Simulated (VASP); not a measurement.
# SnGeTe3 (R-3m) in VASP: single point with PBE

Aim: the single point of SnGeTe3 with PBE.

All numbers are computed with VASP 6.6.1; they aren't measurements. Logs are shortened: lines on timing, memory, paths and dates and some standing lists are left out, and cuts for length are marked.

**1. The cell of the first run**

Symmetry: R-3m, No. 166, trigonal system. The conventional cell has a = 6.763 Å, b = 6.763 Å, c = 12.678 Å, α = 90.00°, β = 90.00°, γ = 120.00°. Sn (site symmetry -3m) has 12 Te at 3.38 to 4.66 Å and 6 Ge at 4.44 Å within 4.7 Å. Ge (site symmetry -3m) has 6 Te at 2.88 Å within 3.8 Å. Te (site symmetry 2/m) has 2 Ge at 2.88 Å and 2 Sn at 3.38 Å and 4 Te at 3.38 Å within 3.8 Å.

The cell was generated, and may not be a known phase.

**2. Single point, PBE**

INCAR reads:

```
  ALGO = Normal
  EDIFF = 1E-6
  ENCUT = 500
  GGA = PE
  GGA_COMPAT = F
  ISIF = 2
  ISMEAR = 0
  LASPH = T
  LCHARG = T
  LELF = T
  LREAL = F
  LVHAR = T
  LWAVE = F
  NBANDS = 31
  NELM = 120
  PREC = Accurate
  SIGMA = 0.2
```

KPOINTS reads:

```
k-points
0
Gamma
  3 3 3
```

POSCAR reads:

```
SnGeTe3
1.0
    3.3816330496      1.9523867491      4.2258623291
   -3.3816330496      1.9523867491      4.2258623291
    0.0000000000     -3.9047735053      4.2258623259
Sn Ge Te
1 1 3
Direct
    0.0000000000      0.0000000000      0.0000000000
    0.5000000000      0.5000000000      0.5000000000
    0.0000000000      0.5000000000      0.5000000000
    0.5000000000      0.0000000000      0.5000000000
    0.5000000000      0.5000000000      0.0000000000
```

Potentials or basis: VASP PAW PBE potentials, release 64 (Sn_d, Ge_d, Te).

Started as:

```sh
cat potpaw_PBE.64/Sn_d/POTCAR potpaw_PBE.64/Ge_d/POTCAR potpaw_PBE.64/Te/POTCAR > POTCAR
mpirun -np 1 vasp_std > vasp.out
```

OUTCAR:

```text
EDIFF = 1E-6
   ENCUT = 500
   GGA = PE
   ISIF = 2
   ISMEAR = 0
   LASPH = T
   LREAL = F
   NELM = 120
   PREC = Accurate

 ion  position               nearest neighbor table
   1  0.000  0.000  0.000-   3 3.38   4 3.38   3 3.38   4 3.38   5 3.38   5 3.38
   2  0.500  0.500  0.500-   3 2.88   4 2.88   4 2.88   3 2.88   5 2.88   5 2.88
   3  0.000  0.500  0.500-   2 2.88   2 2.88   5 3.38   1 3.38   1 3.38   5 3.38   4 3.38   4 3.38

   4  0.500  0.000  0.500-   2 2.88   2 2.88   5 3.38   1 3.38   5 3.38   1 3.38   3 3.38   3 3.38

   5  0.500  0.500  0.000-   2 2.88   2 2.88   3 3.38   4 3.38   4 3.38   3 3.38   1 3.38   1 3.38

  LATTYP: Found a trigonal (rhomboedric) cell.
 ALAT       =     5.7537091102
 COS(alpha) =     0.3091446084

  Lattice vectors:

 A1 = (   3.3816330496,   1.9523867491,   4.2258623291)
 A2 = (  -3.3816330496,   1.9523867491,   4.2258623291)
 A3 = (   0.0000000000,  -3.9047735053,   4.2258623259)

Analysis of symmetry for initial positions (statically):
=====================================================================
 Subroutine PRICEL returns:
 Original cell was already a primitive cell.

 Routine SETGRP: Setting up the symmetry group for a
 trigonal (rhombohedral) supercell.

 Subroutine GETGRP returns: Found 12 space group operations
 (whereof 12 operations were pure point group operations)
 out of a pool of 12 trial point group operations.

The static configuration has the point symmetry D_3d.

Analysis of symmetry for dynamics (positions and initial velocities):
=====================================================================
 Subroutine PRICEL returns:
 Original cell was already a primitive cell.

 Routine SETGRP: Setting up the symmetry group for a
 trigonal (rhombohedral) supercell.

 Subroutine GETGRP returns: Found 12 space group operations
 (whereof 12 operations were pure point group operations)
 out of a pool of 12 trial point group operations.

The dynamic configuration has the point symmetry D_3d.

 Subroutine INISYM returns: Found 12 space group operations
 (whereof 12 operations are pure point group operations),
 and found     1 'primitive' translations

----------------------------------------------------------------------------------------

                                     Primitive cell

  volume of cell :     167.4013

  direct lattice vectors                    reciprocal lattice vectors
     3.381633050  1.952386749  4.225862329     0.147857557  0.085365600  0.078879364
    -3.381633050  1.952386749  4.225862329    -0.147857557  0.085365600  0.078879364
     0.000000000 -3.904773505  4.225862326     0.000000000 -0.170731200  0.078879364

  length of vectors
     5.753709110  5.753709110  5.753709110     0.188072052  0.188072052  0.188072052

  position of ions in fractional coordinates (direct lattice)
     0.000000000  0.000000000  0.000000000
     0.500000000  0.500000000  0.500000000
     0.000000000  0.500000000  0.500000000
     0.500000000  0.000000000  0.500000000
     0.500000000  0.500000000  0.000000000

  ion indices of the primitive-cell ions
   primitive index   ion index
                 1           1
                 2           2
                 3           3
                 4           4
                 5           5

----------------------------------------------------------------------------------------

 KPOINTS: k-points

Automatic generation of k-mesh.
 Grid dimensions read from file:
 generate k-points for:    3    3    3

 Generating k-lattice:

  Cartesian coordinates                     Fractional coordinates (reciprocal lattice)
     0.049285852  0.028455200  0.026293121     0.333333333  0.000000000  0.000000000
    -0.049285852  0.028455200  0.026293121     0.000000000  0.333333333  0.000000000
     0.000000000 -0.056910400  0.026293121    -0.000000000 -0.000000000  0.333333333

  Length of vectors
     0.062690684  0.062690684  0.062690684

  Shift w.r.t. Gamma in fractional coordinates (k-lattice)
     0.000000000  0.000000000  0.000000000

 Subroutine IBZKPT returns following result:
 ===========================================

 Found      6 irreducible k-points:

 Following reciprocal coordinates:
            Coordinates               Weight
  0.000000  0.000000  0.000000      1.000000
  0.333333  0.000000  0.000000      6.000000
  0.333333  0.333333  0.000000      6.000000
 -0.333333  0.333333  0.000000      6.000000
  0.333333  0.333333  0.333333      2.000000
 -0.333333  0.333333  0.333333      6.000000
   k-points           NKPTS =      6   k-points in BZ     NKDIM =      6   number of bands    NBANDS=     31
   number of dos      NEDOS =    301   number of ions     NIONS =      5
   total plane-waves  NPLWV =  74088
   dimension x,y,z NGX =    42 NGY =   42 NGZ =   42
   dimension x,y,z NGXF=    84 NGYF=   84 NGZF=   84
   ions per type =               1   1   3
   NGX,Y,Z   is equivalent  to a cutoff of  12.14, 12.14, 12.14 a.u.
   NGXF,Y,Z  is equivalent  to a cutoff of  24.27, 24.27, 24.27 a.u.
 SYSTEM =  unknown system
   PREC   = accura    normal or accurate (medium, high low for compatibility)
   ISTART =      0    job   : 0-new  1-cont  2-samecut
   ICHARG =      2    charge: 1-file 2-atom 10-const
   ISPIN  =      1    spin polarized calculation?
   LNONCOLLINEAR =      F non collinear calculations
   LSORBIT =      F    spin-orbit coupling
   LASPH  =      T    aspherical Exc in radial PAW
   ENCUT  =  500.0 eV  36.75 Ry    6.06 a.u.  10.49 10.49 10.49*2*pi/ulx,y,z
   NELM   =    120;   NELMIN=  2; NELMDL= -5     # of ELM steps
   EDIFF  = 0.1E-05   stopping-criterion for ELM
   LREAL  =      F    real-space projection
   EDIFFG = 0.1E-04   stopping-criterion for IOM
   NSW    =      0    number of steps for IOM
   IBRION =     -1    ionic relax: 0-MD 1-quasi-New 2-CG
   NFREE  =      0    steps in history (QN), initial steepest desc. (CG)
   ISIF   =      2    stress and relaxation
   ISYM   =      2    0-nonsym 1-usesym 2-fastsym
   POTIM  = 0.5000    time-step for ionic-motion
   TEBEG  =    0.0;   TEEND  =   0.0 temperature during run
   PSTRESS=    0.0 pullay stress
   NELECT =      46.0000    total number of electrons
   NUPDOWN=      -1.0000    fix difference up-down
   EMIN   =  10.00;   EMAX   =-10.00  energy-range for DOS
   EFERMI =   0.00;   METHOD = LEGACY
   ISMEAR =     0;   SIGMA  =   0.20  broadening in eV -4-tet -1-fermi 0-gaus
   EFERMI_NEDOS =   21; number of points for ismear=-14 and -15
   IALGO  =     38    algorithm
   IMIX   =      4    mixing-type and parameters
     AMIX     =   0.40;   BMIX     =  1.00
     AMIX_MAG =   1.60;   BMIX_MAG =  1.00
  volume/ion in A,a.u.               =      33.48       225.94
  Fermi-wavevector in a.u.,A,eV,Ry     =   1.064325  2.011284 15.412527  1.132789
  Thomas-Fermi vector in A             =   2.199840
   LORBIT       =      0    0 simple, 1 ext, 2 COOP (PROOUT), +10 PAW based schemes
   GGA     = PE    functional components
   LHFCALC =     F    Hartree Fock is set to
   AEXX    =    0.0000 exact exchange contribution
   IVDW    =     0    specifies the selected vdW correction
   LEPSILON=     F    determine dielectric tensor
   LRPA    =     F    only Hartree local field effects (RPA)
 non-spin polarized calculation
 Gauss-broadening in eV      SIGMA  =   0.20
  energy-cutoff  :      500.00
  volume of cell :      167.40
 maximum number of plane-waves:      4263
 NGX is ok and might be reduce to    42

 number of electron      46.0000002 magnetization

 Free energy of the ion-electron system (eV)
  ---------------------------------------------------
  ext. energy  EPLUGINS =         0.00000000
  ---------------------------------------------------
  free energy    TOTEN  =       -17.16234800 eV

  energy without entropy =      -17.11750197  energy(sigma->0) =      -17.13992499

 E-fermi :   5.1316     XC(G=0):  -8.9446

 val. band max:        5.0644590382   @ k =  -0.3333   0.3333   0.0000
 cond. band min:       5.1987326776   @ k =   0.3333   0.0000   0.0000
 fundamental gap:      0.1342736394
 Fermi energy:         5.1316063202

 k-point     1 :       0.0000    0.0000    0.0000
  band No.  band energies     occupation
      1     -19.5081      2.00000
      2     -19.5081      2.00000
      3     -19.5023      2.00000
      4     -19.4856      2.00000
      5     -19.4856      2.00000
      6     -16.9601      2.00000
[... 23 lines left out ...]
     30       9.5293      0.00000
     31      10.5162      0.00000

 k-point     2 :       0.3333    0.0000    0.0000
  band No.  band energies     occupation
      1     -19.5082      2.00000
      2     -19.5081      2.00000
      3     -19.5023      2.00000
      4     -19.4856      2.00000
      5     -19.4856      2.00000
      6     -16.9601      2.00000
[... 23 lines left out ...]
     30       9.7844      0.00000
     31       9.9959      0.00000

 k-point     3 :       0.3333    0.3333    0.0000
  band No.  band energies     occupation
      1     -19.5082      2.00000
      2     -19.5081      2.00000
      3     -19.5024      2.00000
      4     -19.4857      2.00000
      5     -19.4856      2.00000
      6     -16.9601      2.00000
[... 23 lines left out ...]
     30       9.7745      0.00000
     31      10.5749      0.00000

 k-point     4 :      -0.3333    0.3333    0.0000
  band No.  band energies     occupation
      1     -19.5082      2.00000
      2     -19.5081      2.00000
      3     -19.5024      2.00000
      4     -19.4857      2.00000
      5     -19.4856      2.00000
      6     -16.9601      2.00000
[... 23 lines left out ...]
     30       9.8231      0.00000
     31      11.1461      0.00000

 k-point     5 :       0.3333    0.3333    0.3333
  band No.  band energies     occupation
      1     -19.5081      2.00000
      2     -19.5081      2.00000
      3     -19.5025      2.00000
      4     -19.4857      2.00000
      5     -19.4857      2.00000
      6     -16.9603      2.00000
[... 23 lines left out ...]
     30       9.4445      0.00000
     31      10.9025      0.00000

 k-point     6 :      -0.3333    0.3333    0.3333
  band No.  band energies     occupation
      1     -19.5081      2.00000
      2     -19.5081      2.00000
      3     -19.5024      2.00000
      4     -19.4857      2.00000
      5     -19.4857      2.00000
      6     -16.9602      2.00000
[... 23 lines left out ...]
     30       8.7507      0.00000
     31      10.8541      0.00000

------------------------ aborting loop because EDIFF is reached ----------------------------------------

  FORCE on cell =-STRESS in cart. coord.  units (eV):
  Direction    XX          YY          ZZ          XY          YZ          ZX
  --------------------------------------------------------------------------------------
  -------------------------------------------------------------------------------------
  Total       -0.0335608     -0.0335608      0.2756929      0.0000000     -0.0000000      0.0000000
  in kB       -0.3212066     -0.3212066      2.6386221      0.0000000     -0.0000000      0.0000000
  external PRESSURE =       0.6654029 kB  Pullay stress =       0.0000000 kB

 VOLUME and BASIS-vectors are now :
 -----------------------------------------------------------------------------
  energy-cutoff  :      500.00
  volume of cell :      167.40
      direct lattice vectors                 reciprocal lattice vectors
     3.381633050  1.952386749  4.225862329     0.147857557  0.085365600  0.078879364
    -3.381633050  1.952386749  4.225862329    -0.147857557  0.085365600  0.078879364
     0.000000000 -3.904773505  4.225862326     0.000000000 -0.170731200  0.078879364

 POSITION                                       TOTAL-FORCE (eV/Angst)
 -----------------------------------------------------------------------------------
      0.00000      0.00000      0.00000        -0.000000     -0.000000     -0.000000
      0.00000     -0.00000      6.33879         0.000000     -0.000000      0.000000
     -1.69082     -0.97619      4.22586        -0.000000     -0.000000     -0.000000
      1.69082     -0.97619      4.22586        -0.000000      0.000000     -0.000000
      0.00000      1.95239      4.22586        -0.000000      0.000000     -0.000000
 -----------------------------------------------------------------------------------
    total drift:                                0.000000      0.000000     -0.000000

  FREE ENERGIE OF THE ION-ELECTRON SYSTEM (eV)
  ---------------------------------------------------
  free  energy   TOTEN  =       -17.1623480043 eV

  energy  without entropy=      -17.1175019740  energy(sigma->0) =      -17.13992499
```

Run time: 46 s. Hardware: 1 thread of Intel Xeon 8481C, shared host; peak memory 0.26 GiB.

Results:

* Free energy: -17.1623 eV
* Pressure: 0.1 GPa
* Band gap on the k mesh: zero (bands 23 and 24 overlap by 1.11 eV)

Stress tensor (GPa, compression positive):
```
-0.03  0.00  0.00
 0.00 -0.03  0.00
 0.00  0.00  0.26
```

Levels at points of the mesh, in eV from the Fermi level:
| k point | band 19 | band 20 | band 21 | band 22 | band 23 | band 24 | band 25 | band 26 | band 27 | band 28 |
| --- | --- | --- | --- | --- | --- | --- | --- | --- | --- | --- |
| (0.00, 0.00, 0.00) | -2.73 | -2.73 | -2.73 | 0.55 | 0.60 | 0.90 | 0.90 | 3.25 | 3.33 | 3.33 |

Caveat: the k points lie up to 0.39 Å⁻¹ apart, too coarse for converged energies and pressures of a metal; spin-orbit coupling is left out, which moves the levels of the heavy elements.

The gap in the log of VASP goes by the Fermi energy; the results here count the filled bands.